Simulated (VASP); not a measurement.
A run of VASP 6.6.1 is set up as follows.

File INCAR:

```
ALGO = Normal
DIPOL = 0.5 0.5 0.500
EDIFF = 1E-7
ENCUT = 520
GGA = PS
IDIPOL = 3
ISIF = 2
ISMEAR = 0
LASPH = T
LCHARG = F
LDIPOL = T
LREAL = F
LWAVE = F
NBANDS = 58
NELM = 80
PREC = Accurate
SIGMA = 0.1
```

Contents of KPOINTS:

```
k-points
0
Gamma
  9 9 1
```

POSCAR

```
AlNi
1.0
    4.0477133414      0.0000000000      0.0000000000
   -2.0238566707      3.5054225809      0.0000000000
    0.0000000000      0.0000000000     25.7410683374
Ni Al
7 7
Direct
    0.3333333333      0.6666666667      0.3018412474
    0.0000000000      0.0000000000      0.3531105542
    0.6666666667      0.3333333333      0.4194142634
    0.3333333333      0.6666666667      0.4838139637
    0.0000000000      0.0000000000      0.5485438078
    0.6666666667      0.3333333333      0.6111796721
    0.3333333333      0.6666666667      0.6730150408
    0.6666666667      0.3333333333      0.3208793456
    0.3333333333      0.6666666667      0.3895739149
    0.0000000000      0.0000000000      0.4512961292
    0.6666666667      0.3333333333      0.5154125781
    0.3333333333      0.6666666667      0.5794563608
    0.0000000000      0.0000000000      0.6470125786
    0.6666666667      0.3333333333      0.7054505433
```

Potentials or basis: VASP PAW PBE potentials, release 64 (Ni, Al).

The run is started by

```sh
$ cat potpaw_PBE.64/Ni/POTCAR potpaw_PBE.64/Al/POTCAR > POTCAR
$ mpirun -np 1 vasp_std > vasp.out
```

Problem. What does it give for the band gap on the k mesh?

Solution. Zero (an odd number of electrons rules out a gap without spin polarisation).

Problem. Predict the largest force.

Solution. 0.042 eV/Å.

Forces on the atoms (eV/Å):
```
Ni   0.000  0.000 -0.042
Ni   0.000  0.000  0.004
Ni   0.000  0.000  0.002
Ni   0.000  0.000  0.008
Ni   0.000  0.000  0.000
Ni   0.000  0.000 -0.009
Ni   0.000  0.000  0.017
Al   0.000  0.000  0.011
Al   0.000  0.000  0.008
Al   0.000  0.000  0.002
Al   0.000  0.000 -0.002
Al   0.000  0.000 -0.001
Al   0.000  0.000 -0.002
Al   0.000  0.000  0.002
```

Caveat: the PAW data sets were made with another functional, which shifts forces and pressure a little. Spin polarisation is off, so any magnetic state and its effect on volume and gap are missing.

Timing: the PBEsol single point behind this (14 atoms in its input) took 7.2 min of wall time on one MPI rank of AMD EPYC 9R45 (Zen 5). The host was shared with other jobs, which can slow a run.
